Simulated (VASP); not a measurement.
# Br (Im-3m) in VASP: relaxation of cell and atoms with r2SCAN

Aim: the relaxation of cell and atoms of Br with r2SCAN.

All numbers are computed with VASP 6.6.1; they aren't measurements. Logs are shortened: lines on timing, memory, paths and dates and some standing lists are left out, and cuts for length are marked.

## (1) The cell of the first run

The structure is cubic, space group Im-3m (No. 229). The conventional cell has a = 3.750 Å, b = 3.750 Å, c = 3.750 Å, α = 90.00°, β = 90.00°, γ = 90.00°. Br (site symmetry m-3m) has 14 Br at 3.25 to 3.75 Å within 4.3 Å.

## (2) Relaxation of cell and atoms, r2SCAN

POSCAR

```
Br
1.0
   -1.8748213954      1.8748213954      1.8748213954
    1.8748213954     -1.8748213954      1.8748213954
    1.8748213954      1.8748213954     -1.8748213954
Br
1
Direct
    0.0000000000      0.0000000000      0.0000000000
```

INCAR.step1

```
PREC = Accurate ; ENCUT = 550
ISMEAR = -1 ; SIGMA = 0.02
LREAL = False ; LASPH = True
NELM = 120 ; GGA = PE
ALGO = Normal ; EDIFF = 1E-5
LWAVE = True ; LCHARG = False
GGA_COMPAT = False ; IBRION = 2
ISIF = 3 ; EDIFFG = -0.005
NELMIN = 4 ; NSW = 100
```

INCAR.step2

```
PREC = Accurate ; ENCUT = 550
EDIFF = 1E-7 ; ISMEAR = -1
SIGMA = 0.02 ; LREAL = False
LASPH = True ; NELM = 120
ALGO = Normal ; ISIF = 3
LWAVE = False ; LCHARG = False
METAGGA = R2SCAN ; LMIXTAU = True
IBRION = 2 ; NSW = 60
EDIFFG = -0.03 ; ISTART = 1
GGA_COMPAT = False ; NELMIN = 4
```

KPOINTS

```
regular mesh
0
Gamma
  9 9 9
```

Potentials or basis: VASP PAW PBE potentials, release 64 (Br).

The run is started by

```bash
cat potpaw_PBE.64/Br/POTCAR > POTCAR
cp INCAR.step1 INCAR
mpirun -np 1 vasp_std > vasp.out
cp INCAR.step2 INCAR
mpirun -np 1 vasp_std > vasp.out
```

OUTCAR:

```text
PREC = Accurate
   ENCUT = 550
   EDIFF = 1E-7
   ISMEAR = -1
   LREAL = False
   LASPH = True
   NELM = 120
   ISIF = 3
   METAGGA = R2SCAN
   IBRION = 2
   NSW = 60
   EDIFFG = -0.03
   ISTART = 1
   NELMIN = 4

 ion  position               nearest neighbor table
   1  0.000  0.000  0.000-

  LATTYP: Found a body centered cubic cell.
 ALAT       =     3.7496427908

  Lattice vectors:

 A1 = (  -1.8748213954,   1.8748213954,   1.8748213954)
 A2 = (   1.8748213954,  -1.8748213954,   1.8748213954)
 A3 = (   1.8748213954,   1.8748213954,  -1.8748213954)

Analysis of symmetry for initial positions (statically):
=====================================================================
 Subroutine PRICEL returns:
 Original cell was already a primitive cell.

 Routine SETGRP: Setting up the symmetry group for a
 body centered cubic supercell.

 Subroutine GETGRP returns: Found 48 space group operations
 (whereof 48 operations were pure point group operations)
 out of a pool of 48 trial point group operations.

The static configuration has the point symmetry O_h .

Analysis of symmetry for dynamics (positions and initial velocities):
=====================================================================
 Subroutine PRICEL returns:
 Original cell was already a primitive cell.

 Routine SETGRP: Setting up the symmetry group for a
 body centered cubic supercell.

 Subroutine GETGRP returns: Found 48 space group operations
 (whereof 48 operations were pure point group operations)
 out of a pool of 48 trial point group operations.

The dynamic configuration has the point symmetry O_h .

 Subroutine INISYM returns: Found 48 space group operations
 (whereof 48 operations are pure point group operations),
 and found     1 'primitive' translations

----------------------------------------------------------------------------------------

                                     Primitive cell

  volume of cell :      26.3597

  direct lattice vectors                    reciprocal lattice vectors
    -1.874821395  1.874821395  1.874821395     0.000000000  0.266692071  0.266692071
     1.874821395 -1.874821395  1.874821395     0.266692071  0.000000000  0.266692071
     1.874821395  1.874821395 -1.874821395     0.266692071  0.266692071  0.000000000

  length of vectors
     3.247285912  3.247285912  3.247285912     0.377159543  0.377159543  0.377159543

  position of ions in fractional coordinates (direct lattice)
     0.000000000  0.000000000  0.000000000

  ion indices of the primitive-cell ions
   primitive index   ion index
                 1           1

----------------------------------------------------------------------------------------

 KPOINTS: regular mesh

Automatic generation of k-mesh.
 Grid dimensions read from file:
 generate k-points for:    9    9    9

 Generating k-lattice:

  Cartesian coordinates                     Fractional coordinates (reciprocal lattice)
     0.000000000  0.029632452  0.029632452     0.111111111  0.000000000  0.000000000
     0.029632452  0.000000000  0.029632452     0.000000000  0.111111111  0.000000000
     0.029632452  0.029632452  0.000000000     0.000000000  0.000000000  0.111111111

  Length of vectors
     0.041906616  0.041906616  0.041906616

  Shift w.r.t. Gamma in fractional coordinates (k-lattice)
     0.000000000  0.000000000  0.000000000

 Subroutine IBZKPT returns following result:
 ===========================================

 Found     35 irreducible k-points:

 Following reciprocal coordinates:
            Coordinates               Weight
  0.000000  0.000000  0.000000      1.000000
  0.111111  0.000000  0.000000     12.000000
  0.222222  0.000000  0.000000     12.000000
  0.333333  0.000000  0.000000     12.000000
  0.444444  0.000000  0.000000     12.000000
  0.111111  0.111111  0.000000     24.000000
[... 16 lines left out ...]
 -0.333333  0.444444  0.111111     48.000000
 -0.444444 -0.444444  0.111111     24.000000
 [... further k-points ...]
   k-points           NKPTS =     35   k-points in BZ     NKDIM =     35   number of bands    NBANDS=      7
   number of dos      NEDOS =    301   number of ions     NIONS =      1
   total plane-waves  NPLWV =  21952
   dimension x,y,z NGX =    28 NGY =   28 NGZ =   28
   dimension x,y,z NGXF=    56 NGYF=   56 NGZF=   56
   ions per type =               1
   NGX,Y,Z   is equivalent  to a cutoff of  14.33, 14.33, 14.33 a.u.
   NGXF,Y,Z  is equivalent  to a cutoff of  28.67, 28.67, 28.67 a.u.
 SYSTEM =  unknown system
   PREC   = accura    normal or accurate (medium, high low for compatibility)
   ISTART =      1    job   : 0-new  1-cont  2-samecut
   ICHARG =      0    charge: 1-file 2-atom 10-const
   ISPIN  =      1    spin polarized calculation?
   LNONCOLLINEAR =      F non collinear calculations
   LSORBIT =      F    spin-orbit coupling
   LASPH  =      T    aspherical Exc in radial PAW
   ENCUT  =  550.0 eV  40.42 Ry    6.36 a.u.   6.21  6.21  6.21*2*pi/ulx,y,z
   NELM   =    120;   NELMIN=  4; NELMDL=  0     # of ELM steps
   EDIFF  = 0.1E-06   stopping-criterion for ELM
   LREAL  =      F    real-space projection
   EDIFFG = -.3E-01   stopping-criterion for IOM
   NSW    =     60    number of steps for IOM
   IBRION =      2    ionic relax: 0-MD 1-quasi-New 2-CG
   NFREE  =      1    steps in history (QN), initial steepest desc. (CG)
   ISIF   =      3    stress and relaxation
   ISYM   =      2    0-nonsym 1-usesym 2-fastsym
   POTIM  = 0.5000    time-step for ionic-motion
   TEBEG  =    0.0;   TEEND  =   0.0 temperature during run
   PSTRESS=    0.0 pullay stress
   NELECT =       7.0000    total number of electrons
   NUPDOWN=      -1.0000    fix difference up-down
   EMIN   =  10.00;   EMAX   =-10.00  energy-range for DOS
   EFERMI =   0.00;   METHOD = LEGACY
   ISMEAR =    -1;   SIGMA  =   0.02  broadening in eV -4-tet -1-fermi 0-gaus
   EFERMI_NEDOS =   21; number of points for ismear=-14 and -15
   IALGO  =     38    algorithm
   IMIX   =      4    mixing-type and parameters
     AMIX     =   0.40;   BMIX     =  1.00
     AMIX_MAG =   1.60;   BMIX_MAG =  1.00
  volume/ion in A,a.u.               =      26.36       177.88
  Fermi-wavevector in a.u.,A,eV,Ry     =   1.052271  1.988504 15.065382  1.107274
  Thomas-Fermi vector in A             =   2.187347
   LORBIT       =      0    0 simple, 1 ext, 2 COOP (PROOUT), +10 PAW based schemes
   METAGGA = R2SCAN    functional components
   LHFCALC =     F    Hartree Fock is set to
   AEXX    =    0.0000 exact exchange contribution
   IVDW    =     0    specifies the selected vdW correction
   LEPSILON=     F    determine dielectric tensor
   LRPA    =     F    only Hartree local field effects (RPA)
 conjugate gradient relaxation of ions
 non-spin polarized calculation
  energy-cutoff  :      550.00
  volume of cell :       26.36
 maximum number of plane-waves:       780
 NGX is ok and might be reduce to    28

 number of electron       7.0000000 magnetization

 Free energy of the ion-electron system (eV)
  ---------------------------------------------------
  ext. energy  EPLUGINS =         0.00000000
  ---------------------------------------------------
  free energy    TOTEN  =       -12.58382545 eV

  energy without entropy =      -12.57968254  energy(sigma->0) =      -12.58175399

 E-fermi :   1.2821     XC(G=0):  -9.7447

 val. band max:        1.2732838161   @ k =   0.3333   0.2222   0.0000
 cond. band min:       1.2835607724   @ k =   0.1111   0.1111   0.1111
 fundamental gap:      0.0102769563
 Fermi energy:         1.2821044427

 k-point     1 :       0.0000    0.0000    0.0000
  band No.  band energies     occupation
      1     -14.6503      2.00000
      2       2.0498      0.00000
      3       2.0498      0.00000
      4       2.0498      0.00000
      5      10.1984      0.00000
      6      14.7398      0.00000
      7      14.7398      0.00000

 k-point     2 :       0.1111    0.0000    0.0000
  band No.  band energies     occupation
      1     -14.5060      2.00000
      2       1.2090      1.94961
      3       1.8228      0.00000
      4       2.0201      0.00000
      5      10.9485      0.00000
      6      14.1149      0.00000
      7      14.3730      0.00000

 k-point     3 :       0.2222    0.0000    0.0000
  band No.  band energies     occupation
      1     -14.1101      2.00000
      2      -0.5194      2.00000
      3       1.3088      0.41636
      4       1.9429      0.00000
      5      11.2742      0.00000
      6      13.0268      0.00000
      7      14.4823      0.00000

 k-point     4 :       0.3333    0.0000    0.0000
  band No.  band energies     occupation
      1     -13.5911      2.00000
      2      -2.1827      2.00000
      3       0.8031      2.00000
      4       1.8517      0.00000
      5      10.3086      0.00000
      6      12.1574      0.00000
      7      16.1722      0.00000

 k-point     5 :       0.4444    0.0000    0.0000
  band No.  band energies     occupation
      1     -13.1962      2.00000
      2      -3.2060      2.00000
      3       0.5066      2.00000
      4       1.7904      0.00000
      5       9.6780      0.00000
      6      11.6978      0.00000
      7      17.9108      0.00000

 k-point     6 :       0.1111    0.1111    0.0000
  band No.  band energies     occupation
      1     -14.2353      2.00000
      2       0.0286      2.00000
      3       1.4994      0.00004
      4       1.8141      0.00000
      5      11.7763      0.00000
      6      13.4170      0.00000
      7      13.6791      0.00000

 k-point     7 :       0.2222    0.1111   -0.0000
  band No.  band energies     occupation
      1     -13.7725      2.00000
      2      -1.4733      2.00000
      3       0.8233      2.00000
      4       1.6578      0.00000
      5      11.3420      0.00000
      6      12.6582      0.00000
      7      14.5815      0.00000
[... 121 lines left out ...]
 k-point    20 :      -0.3333    0.3333    0.1111
  band No.  band energies     occupation
      1     -13.4753      2.00000
      2      -2.0697      2.00000
      3       0.5340      2.00000
      4       1.3322      0.15123
      5      10.8955      0.00000
      6      12.9096      0.00000
      7      13.9923      0.00000

 k-point    21 :      -0.2222    0.3333    0.1111
  band No.  band energies     occupation
      1     -13.5444      2.00000
      2      -1.5219      2.00000
      3       0.2951      2.00000
      4       1.1467      1.99771
      5      11.8794      0.00000
      6      12.2618      0.00000
      7      14.9260      0.00000

 k-point    22 :      -0.4444    0.4444    0.1111
  band No.  band energies     occupation
      1     -13.0944      2.00000
      2      -3.0355      2.00000
      3       0.2301      2.00000
      4       1.2903      0.79719
      5      10.2491      0.00000
      6      12.4694      0.00000
      7      15.0976      0.00000

 k-point    23 :      -0.3333    0.4444    0.1111
  band No.  band energies     occupation
      1     -13.1068      2.00000
      2      -2.4597      2.00000
      3      -0.3824      2.00000
      4       1.1108      1.99962
      5      11.1085      0.00000
      6      12.4459      0.00000
      7      14.4984      0.00000

 k-point    24 :      -0.4444   -0.4444    0.1111
  band No.  band energies     occupation
      1     -12.9150      2.00000
      2      -2.8502      2.00000
      3      -0.6235      2.00000
      4       1.1045      1.99972
      5      10.8153      0.00000
      6      12.8444      0.00000
      7      14.0662      0.00000

 [... further k-points ...]

------------------------ aborting loop because EDIFF is reached ----------------------------------------

  FORCE on cell =-STRESS in cart. coord.  units (eV):
  Direction    XX          YY          ZZ          XY          YZ          ZX
  --------------------------------------------------------------------------------------
  -------------------------------------------------------------------------------------
  Total       -0.0044750     -0.0044750     -0.0044750      0.0000000      0.0000000     -0.0000000
  in kB       -0.2719973     -0.2719973     -0.2719973      0.0000000      0.0000000     -0.0000000
  external PRESSURE =      -0.2719973 kB  Pullay stress =       0.0000000 kB

 VOLUME and BASIS-vectors are now :
 -----------------------------------------------------------------------------
  energy-cutoff  :      550.00
  volume of cell :       26.36
      direct lattice vectors                 reciprocal lattice vectors
    -1.874821395  1.874821395  1.874821395     0.000000000  0.266692071  0.266692071
     1.874821395 -1.874821395  1.874821395     0.266692071  0.000000000  0.266692071
     1.874821395  1.874821395 -1.874821395     0.266692071  0.266692071  0.000000000

 POSITION                                       TOTAL-FORCE (eV/Angst)
 -----------------------------------------------------------------------------------
      0.00000      0.00000      0.00000         0.000000     -0.000000      0.000000
 -----------------------------------------------------------------------------------
    total drift:                               -0.000000     -0.000000     -0.000000

  FREE ENERGIE OF THE ION-ELECTRON SYSTEM (eV)
  ---------------------------------------------------
  free  energy   TOTEN  =       -12.5838254515 eV

  energy  without entropy=      -12.5796825352  energy(sigma->0) =      -12.58175399

 reached required accuracy - stopping structural energy minimisation
```

It took 47 s on 1 thread of Intel Xeon 8481C, shared host; peak memory 0.16 GiB.

Results:

```
Free energy             : -12.5838 eV
Pressure after relaxing : 0.0 GPa
Band gap on the k mesh  : zero (an odd number of electrons rules out a gap without spin polarisation)
```

Final structure:
```cif
data_structure
_symmetry_space_group_name_H-M 'P 1'
_symmetry_Int_Tables_number 1
_cell_length_a 3.2473
_cell_length_b 3.2473
_cell_length_c 3.2473
_cell_angle_alpha 109.471
_cell_angle_beta 109.471
_cell_angle_gamma 109.471
_cell_volume 26.36
loop_
_atom_site_label
_atom_site_type_symbol
_atom_site_fract_x
_atom_site_fract_y
_atom_site_fract_z
_atom_site_occupancy
Br1 Br 0.00000 0.00000 0.00000 1
```

Caveat: the PAW data sets were made with another functional, which shifts forces and pressure a little; an odd number of electrons without spin polarisation forces a metal; a magnetic or distorted state may lie lower.
